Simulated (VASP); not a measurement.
# PbSe2 (fluorite type) (Fm-3m) in VASP: notebook

Runs on PbSe2 (fluorite type). Level: PBE. Tasks: single point, relaxation of cell and atoms.

Program: VASP 6.6.1. These are calculated values, not measurements. Logs are shortened: lines on timing, memory, paths and dates and some standing lists are left out, and cuts for length are marked.

**1. The cell of the first run**

It takes space group Fm-3m (No. 225, cubic). Conventional cell: a = 7.124 Å, b = 7.124 Å, c = 7.124 Å, α = 90.00°, β = 90.00°, γ = 90.00°. Pb (site symmetry m-3m) has 8 Se at 3.08 Å within 4.1 Å. Se (site symmetry -43m) has 4 Pb at 3.08 Å and 6 Se at 3.56 Å within 4.1 Å.

**2. Single point, PBE**

INCAR

```
SYSTEM = PbSe2
  ALGO = Normal
  EDIFF = 1E-6
  ENCUT = 500
  GGA = PE
  GGA_COMPAT = .FALSE.
  ISIF = 2
  ISMEAR = -1
  LASPH = .TRUE.
  LCHARG = .TRUE.
  LELF = .TRUE.
  LREAL = .FALSE.
  LVHAR = .TRUE.
  LWAVE = .FALSE.
  NBANDS = 20
  NELM = 120
  PREC = Accurate
  SIGMA = 0.03
```

KPOINTS

```
k-points
0
G
  9 9 9
  0 0 0
```

POSCAR

```
PbSe2
1.0
    0.0000000000      3.5618365266      3.5618365266
    3.5618365266      0.0000000000      3.5618365266
    3.5618365266      3.5618365266      0.0000000000
Pb Se
1 2
Direct
    0.0000000000      0.0000000000      0.0000000000
    0.2500000000      0.2500000000      0.2500000000
    0.7500000000      0.7500000000      0.7500000000
```

Potentials or basis: VASP PAW PBE potentials, release 64 (Pb_d, Se).

Run with:

```
$ cat potpaw_PBE.64/Pb_d/POTCAR potpaw_PBE.64/Se/POTCAR > POTCAR
$ mpirun -np 1 vasp_std > vasp.out
```

OUTCAR:

```text
SYSTEM = PbSe2
   EDIFF = 1E-6
   ENCUT = 500
   GGA = PE
   ISIF = 2
   ISMEAR = -1
   LASPH = .TRUE.
   LREAL = .FALSE.
   NELM = 120
   PREC = Accurate

 ion  position               nearest neighbor table
   1  0.000  0.000  0.000-   3 3.08   3 3.08   3 3.08   2 3.08   2 3.08   2 3.08   3 3.08   2 3.08

   2  0.250  0.250  0.250-   1 3.08   1 3.08   1 3.08   1 3.08
   3  0.750  0.750  0.750-   1 3.08   1 3.08   1 3.08   1 3.08

  LATTYP: Found a face centered cubic cell.
 ALAT       =     7.1236730532

  Lattice vectors:

 A1 = (   0.0000000000,   3.5618365266,   3.5618365266)
 A2 = (   3.5618365266,   0.0000000000,   3.5618365266)
 A3 = (   3.5618365266,   3.5618365266,   0.0000000000)

Analysis of symmetry for initial positions (statically):
=====================================================================
 Subroutine PRICEL returns:
 Original cell was already a primitive cell.

 Routine SETGRP: Setting up the symmetry group for a
 face centered cubic supercell.

 Subroutine GETGRP returns: Found 48 space group operations
 (whereof 48 operations were pure point group operations)
 out of a pool of 48 trial point group operations.

The static configuration has the point symmetry O_h .

Analysis of symmetry for dynamics (positions and initial velocities):
=====================================================================
 Subroutine PRICEL returns:
 Original cell was already a primitive cell.

 Routine SETGRP: Setting up the symmetry group for a
 face centered cubic supercell.

 Subroutine GETGRP returns: Found 48 space group operations
 (whereof 48 operations were pure point group operations)
 out of a pool of 48 trial point group operations.

The dynamic configuration has the point symmetry O_h .

 Subroutine INISYM returns: Found 48 space group operations
 (whereof 48 operations are pure point group operations),
 and found     1 'primitive' translations

----------------------------------------------------------------------------------------

                                     Primitive cell

  volume of cell :      90.3758

  direct lattice vectors                    reciprocal lattice vectors
     0.000000000  3.561836527  3.561836527    -0.140377021  0.140377021  0.140377021
     3.561836527  0.000000000  3.561836527     0.140377021 -0.140377021  0.140377021
     3.561836527  3.561836527  0.000000000     0.140377021  0.140377021 -0.140377021

  length of vectors
     5.037197523  5.037197523  5.037197523     0.243140132  0.243140132  0.243140132

  position of ions in fractional coordinates (direct lattice)
     0.000000000  0.000000000  0.000000000
     0.250000000  0.250000000  0.250000000
     0.750000000  0.750000000  0.750000000

  ion indices of the primitive-cell ions
   primitive index   ion index
                 1           1
                 2           2
                 3           3

----------------------------------------------------------------------------------------

 KPOINTS: k-points

Automatic generation of k-mesh.
 Grid dimensions read from file:
 generate k-points for:    9    9    9

 Generating k-lattice:

  Cartesian coordinates                     Fractional coordinates (reciprocal lattice)
    -0.015597447  0.015597447  0.015597447     0.111111111  0.000000000  0.000000000
     0.015597447 -0.015597447  0.015597447     0.000000000  0.111111111  0.000000000
     0.015597447  0.015597447 -0.015597447     0.000000000  0.000000000  0.111111111

  Length of vectors
     0.027015570  0.027015570  0.027015570

  Shift w.r.t. Gamma in fractional coordinates (k-lattice)
     0.000000000  0.000000000  0.000000000

 Subroutine IBZKPT returns following result:
 ===========================================

 Found     35 irreducible k-points:

 Following reciprocal coordinates:
            Coordinates               Weight
  0.000000  0.000000  0.000000      1.000000
  0.111111  0.000000  0.000000      8.000000
  0.222222  0.000000  0.000000      8.000000
  0.333333  0.000000  0.000000      8.000000
  0.444444  0.000000  0.000000      8.000000
  0.111111  0.111111  0.000000      6.000000
[... 16 lines left out ...]
 -0.333333  0.333333  0.000000     12.000000
  0.444444  0.444444  0.000000      6.000000
 [... further k-points ...]
   k-points           NKPTS =     35   k-points in BZ     NKDIM =     35   number of bands    NBANDS=     20
   number of dos      NEDOS =    301   number of ions     NIONS =      3
   total plane-waves  NPLWV =  64000
   dimension x,y,z NGX =    40 NGY =   40 NGZ =   40
   dimension x,y,z NGXF=    80 NGYF=   80 NGZF=   80
   ions per type =               1   2
   NGX,Y,Z   is equivalent  to a cutoff of  13.20, 13.20, 13.20 a.u.
   NGXF,Y,Z  is equivalent  to a cutoff of  26.40, 26.40, 26.40 a.u.
 SYSTEM =  PbSe2
   PREC   = accura    normal or accurate (medium, high low for compatibility)
   ISTART =      0    job   : 0-new  1-cont  2-samecut
   ICHARG =      2    charge: 1-file 2-atom 10-const
   ISPIN  =      1    spin polarized calculation?
   LNONCOLLINEAR =      F non collinear calculations
   LSORBIT =      F    spin-orbit coupling
   LASPH  =      T    aspherical Exc in radial PAW
   ENCUT  =  500.0 eV  36.75 Ry    6.06 a.u.   9.18  9.18  9.18*2*pi/ulx,y,z
   NELM   =    120;   NELMIN=  2; NELMDL= -5     # of ELM steps
   EDIFF  = 0.1E-05   stopping-criterion for ELM
   LREAL  =      F    real-space projection
   EDIFFG = 0.1E-04   stopping-criterion for IOM
   NSW    =      0    number of steps for IOM
   IBRION =     -1    ionic relax: 0-MD 1-quasi-New 2-CG
   NFREE  =      0    steps in history (QN), initial steepest desc. (CG)
   ISIF   =      2    stress and relaxation
   ISYM   =      2    0-nonsym 1-usesym 2-fastsym
   POTIM  = 0.5000    time-step for ionic-motion
   TEBEG  =    0.0;   TEEND  =   0.0 temperature during run
   PSTRESS=    0.0 pullay stress
   NELECT =      26.0000    total number of electrons
   NUPDOWN=      -1.0000    fix difference up-down
   EMIN   =  10.00;   EMAX   =-10.00  energy-range for DOS
   EFERMI =   0.00;   METHOD = LEGACY
   ISMEAR =    -1;   SIGMA  =   0.03  broadening in eV -4-tet -1-fermi 0-gaus
   EFERMI_NEDOS =   21; number of points for ismear=-14 and -15
   IALGO  =     38    algorithm
   IMIX   =      4    mixing-type and parameters
     AMIX     =   0.40;   BMIX     =  1.00
     AMIX_MAG =   1.60;   BMIX_MAG =  1.00
  volume/ion in A,a.u.               =      30.13       203.30
  Fermi-wavevector in a.u.,A,eV,Ry     =   1.080725  2.042275 15.891157  1.167967
  Thomas-Fermi vector in A             =   2.216724
   LORBIT       =      0    0 simple, 1 ext, 2 COOP (PROOUT), +10 PAW based schemes
   GGA     = PE    functional components
   LHFCALC =     F    Hartree Fock is set to
   AEXX    =    0.0000 exact exchange contribution
   IVDW    =     0    specifies the selected vdW correction
   LEPSILON=     F    determine dielectric tensor
   LRPA    =     F    only Hartree local field effects (RPA)
 non-spin polarized calculation
  energy-cutoff  :      500.00
  volume of cell :       90.38
 maximum number of plane-waves:      2306
 NGX is ok and might be reduce to    40
   NGX = 19   NGY = 19   NGZ = 19

 number of electron      25.9999999 magnetization

 Free energy of the ion-electron system (eV)
  ---------------------------------------------------
  ext. energy  EPLUGINS =         0.00000000
  ---------------------------------------------------
  free energy    TOTEN  =       -10.25649033 eV

  energy without entropy =      -10.24467768  energy(sigma->0) =      -10.25058400

 E-fermi :   3.0896     XC(G=0):  -8.9859

 val. band max:        3.0755768366   @ k =  -0.4444   0.2222   0.0000
 cond. band min:       3.1202505789   @ k =  -0.4444   0.3333   0.1111
 fundamental gap:      0.0446737423
 Fermi energy:         3.0895994621

 k-point     1 :       0.0000    0.0000    0.0000
  band No.  band energies     occupation
      1     -13.1491      2.00000
      2     -13.1491      2.00000
      3     -13.1491      2.00000
      4     -13.1136      2.00000
      5     -13.1136      2.00000
      6     -10.1592      2.00000
[... 12 lines left out ...]
     19       9.7630      0.00000
     20       9.7630      0.00000

 k-point     2 :       0.1111    0.0000    0.0000
  band No.  band energies     occupation
      1     -13.1529      2.00000
      2     -13.1481      2.00000
      3     -13.1481      2.00000
      4     -13.1136      2.00000
      5     -13.1136      2.00000
      6     -10.0917      2.00000
[... 12 lines left out ...]
     19       9.9989      0.00000
     20      10.0338      0.00000

 k-point     3 :       0.2222    0.0000    0.0000
  band No.  band energies     occupation
      1     -13.1631      2.00000
      2     -13.1455      2.00000
      3     -13.1455      2.00000
      4     -13.1133      2.00000
      5     -13.1133      2.00000
      6      -9.8931      2.00000
[... 12 lines left out ...]
     19      10.6267      0.00000
     20      10.9458      0.00000

 k-point     4 :       0.3333    0.0000    0.0000
  band No.  band energies     occupation
      1     -13.1753      2.00000
      2     -13.1430      2.00000
      3     -13.1430      2.00000
      4     -13.1127      2.00000
      5     -13.1127      2.00000
      6      -9.5798      2.00000
[... 12 lines left out ...]
     19      11.3547      0.00000
     20      11.3547      0.00000

 k-point     5 :       0.4444    0.0000    0.0000
  band No.  band energies     occupation
      1     -13.1836      2.00000
      2     -13.1416      2.00000
      3     -13.1416      2.00000
      4     -13.1121      2.00000
      5     -13.1121      2.00000
      6      -9.1914      2.00000
[... 12 lines left out ...]
     19      11.4553      0.00000
     20      11.4553      0.00000

 k-point     6 :       0.1111    0.1111    0.0000
  band No.  band energies     occupation
      1     -13.1553      2.00000
      2     -13.1471      2.00000
      3     -13.1471      2.00000
      4     -13.1141      2.00000
      5     -13.1130      2.00000
      6     -10.0703      2.00000
[... 12 lines left out ...]
     19      10.0402      0.00000
     20      10.3711      0.00000

 k-point     7 :       0.2222    0.1111    0.0000
  band No.  band energies     occupation
      1     -13.1630      2.00000
      2     -13.1457      2.00000
      3     -13.1446      2.00000
      4     -13.1145      2.00000
      5     -13.1124      2.00000
      6      -9.9185      2.00000
[... 12 lines left out ...]
     19      10.6834      0.00000
     20      11.0001      0.00000
[... 277 lines left out ...]
 k-point    20 :       0.3333    0.3333    0.0000
  band No.  band energies     occupation
      1     -13.1893      2.00000
      2     -13.1361      2.00000
      3     -13.1361      2.00000
      4     -13.1172      2.00000
      5     -13.1100      2.00000
      6      -9.4842      2.00000
[... 12 lines left out ...]
     19      10.5311      0.00000
     20      12.8324      0.00000

 k-point    21 :       0.4444    0.3333    0.0000
  band No.  band energies     occupation
      1     -13.1934      2.00000
      2     -13.1374      2.00000
      3     -13.1342      2.00000
      4     -13.1175      2.00000
      5     -13.1097      2.00000
      6      -9.2849      2.00000
[... 12 lines left out ...]
     19      10.9529      0.00000
     20      12.5246      0.00000

 k-point    22 :      -0.4444    0.3333    0.0000
  band No.  band energies     occupation
      1     -13.1878      2.00000
      2     -13.1460      2.00000
      3     -13.1340      2.00000
      4     -13.1167      2.00000
      5     -13.1104      2.00000
      6      -9.0575      2.00000
[... 12 lines left out ...]
     19      11.7470      0.00000
     20      12.3089      0.00000

 k-point    23 :      -0.3333    0.3333    0.0000
  band No.  band energies     occupation
      1     -13.1748      2.00000
      2     -13.1580      2.00000
      3     -13.1357      2.00000
      4     -13.1152      2.00000
      5     -13.1118      2.00000
      6      -8.8749      2.00000
[... 12 lines left out ...]
     19      12.5880      0.00000
     20      12.7628      0.00000

 k-point    24 :       0.4444    0.4444    0.0000
  band No.  band energies     occupation
      1     -13.2013      2.00000
      2     -13.1322      2.00000
      3     -13.1322      2.00000
      4     -13.1183      2.00000
      5     -13.1089      2.00000
      6      -9.2130      2.00000
[... 12 lines left out ...]
     19      10.8809      0.00000
     20      11.9490      0.00000

 [... further k-points ...]

------------------------ aborting loop because EDIFF is reached ----------------------------------------

  FORCE on cell =-STRESS in cart. coord.  units (eV):
  Direction    XX          YY          ZZ          XY          YZ          ZX
  --------------------------------------------------------------------------------------
  -------------------------------------------------------------------------------------
  Total        0.0110705      0.0110705      0.0110705      0.0000000      0.0000000      0.0000000
  in kB        0.1962579      0.1962579      0.1962579      0.0000000      0.0000000      0.0000000
  external PRESSURE =       0.1962579 kB  Pullay stress =       0.0000000 kB

 VOLUME and BASIS-vectors are now :
 -----------------------------------------------------------------------------
  energy-cutoff  :      500.00
  volume of cell :       90.38
      direct lattice vectors                 reciprocal lattice vectors
     0.000000000  3.561836527  3.561836527    -0.140377021  0.140377021  0.140377021
     3.561836527  0.000000000  3.561836527     0.140377021 -0.140377021  0.140377021
     3.561836527  3.561836527  0.000000000     0.140377021  0.140377021 -0.140377021

 POSITION                                       TOTAL-FORCE (eV/Angst)
 -----------------------------------------------------------------------------------
      0.00000      0.00000      0.00000         0.000000      0.000000      0.000000
      1.78092      1.78092      1.78092         0.000000      0.000000      0.000000
      5.34275      5.34275      5.34275        -0.000000     -0.000000     -0.000000
 -----------------------------------------------------------------------------------
    total drift:                               -0.000000      0.000000      0.000000

  FREE ENERGIE OF THE ION-ELECTRON SYSTEM (eV)
  ---------------------------------------------------
  free  energy   TOTEN  =       -10.2564903278 eV

  energy  without entropy=      -10.2446776800  energy(sigma->0) =      -10.25058400
```

Run time: 90 s. Hardware: 1 thread of Intel Xeon 8259CL, shared host; peak memory 0.26 GiB.

Results:

```
Free energy : -10.2565 eV
Pressure    : 0.0 GPa
```

Levels at points of the mesh, in eV from the Fermi level:
```tsv
k point	band 10	band 11	band 12	band 13	band 14	band 15	band 16	band 17
(0.00, 0.00, 0.00)	-2.10	-2.10	-0.96	-0.96	-0.96	2.48	2.48	2.48
```

Caveat: this odd mesh misses L, so gap, dielectric constants and Born charges aren't listed; spin-orbit coupling is left out, which moves the levels of the heavy elements.

(Part 1 of 2 ends here.)
